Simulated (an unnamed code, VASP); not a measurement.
One calculation of AlCr2C, two programs

INCAR

```
PREC     = Accurate       # precision mode
ENCUT    = 600            # plane-wave cutoff, eV
EDIFF    = 1E-6           # SCF threshold, eV
ISMEAR   = 0              # smearing method
SIGMA    = 0.1            # smearing width, eV
LREAL    = False          # projectors in reciprocal space
LASPH    = True           # aspherical terms in the spheres
NELM     = 120            # most SCF steps
ALGO     = Normal         # electronic algorithm
ISIF     = 2              # what is computed and relaxed
LWAVE    = False          # write WAVECAR
LCHARG   = False          # write CHGCAR
GGA      = PE             # functional
NBANDS   = 41             # bands
GGA_COMPAT= False
```

Contents of KPOINTS:

```
regular mesh
0
Gamma
  24 24 6
```

POSCAR

```
AlCr2C
1.0
    2.8251010646      0.0000000000      0.0000000000
   -1.4125505323      2.4466092902      0.0000000000
    0.0000000000      0.0000000000     12.6013736800
Al Cr C
2 4 2
Direct
    0.6666666700      0.3333333300      0.2500000000
    0.3333333300      0.6666666700      0.7500000000
    0.3333333300      0.6666666700      0.4149411600
    0.6666666700      0.3333333300      0.9149411600
    0.6666666700      0.3333333300      0.5850588400
    0.3333333300      0.6666666700      0.0850588400
    0.0000000000      0.0000000000      0.5000000000
    0.0000000000      0.0000000000      0.0000000000
```

Input for the unnamed code:

```yaml
crystal:
  lattice:
    - [2.8251010646, 0.0, 0.0]
    - [-1.4125505323, 2.4466092902, 0.0]
    - [0.0, 0.0, 12.60137368]
  atoms:
    - { symbol: Al, position: [0.66666667, 0.33333333, 0.25] }
    - { symbol: Al, position: [0.33333333, 0.66666667, 0.75] }
    - { symbol: Cr, position: [0.33333333, 0.66666667, 0.41494116] }
    - { symbol: Cr, position: [0.66666667, 0.33333333, 0.91494116] }
    - { symbol: Cr, position: [0.66666667, 0.33333333, 0.58505884] }
    - { symbol: Cr, position: [0.33333333, 0.66666667, 0.08505884] }
    - { symbol: C, position: [0.0, 0.0, 0.5] }
    - { symbol: C, position: [0.0, 0.0, 0.0] }
basis:
  ecutwfc: 420
kpoints:
  mp_grid: { grid: [24, 24, 6] }
hamiltonian:
  xc: pbe
  pseudopotentials: { kind: paw }
scf:
  occupations: { method: gaussian, width: 0.1 }
output:
  forces: true
  stress: true
  eigenvalues: true
```

Alike in both runs: task single point; functional PBE; k mesh 24 × 24 × 6; occupations gaussian, width 0.1 eV; no spin polarisation.

|  | VASP | unnamed code |
| --- | --- | --- |
| version | VASP 6.6.1 | unnamed code |
| potentials or method | VASP PAW PBE potentials, release 64 (Al, Cr_pv, C) | scalar-relativistic, plane waves, PAW |
| plane-wave cutoff (eV) | 600 | 420 |
| valence electrons in the cell | 62 | 70 |

|  | VASP | unnamed code | unnamed code less VASP |
| --- | --- | --- | --- |
| gap on the k mesh at the Fermi level (eV) | none | none | - |
| pressure (GPa) | 3.6 | 3.6 | -0.02 |
| traceless stress, the component that is largest in VASP (GPa) | 0.41 | 0.53 | +0.123 |
| rms of the force components (eV/Å) | 0.006 | 0.011 | +0.0042 |

Atom by atom the forces differ by 0.017 eV/Å (rms over components). A gap of «none» marks a metal or a gap that the smearing closes. VASP's potentials hold 62 valence electrons a cell and the unnamed code's 70, so a difference there can come from the potentials and not from the codes.

Time and hardware:

- unnamed code: 47 s of wall time on 2 threads of an Arm Neoverse N1, started by `dft run input.yaml --threads 2 --pin off --max-ram 5120MiB --backend cpu --events-out ev --progress --plain --runs-dir out`.

Each run was timed once on a shared host, so it is rough. A run may also have computed things that aren't shown. The unnamed code was a development build.
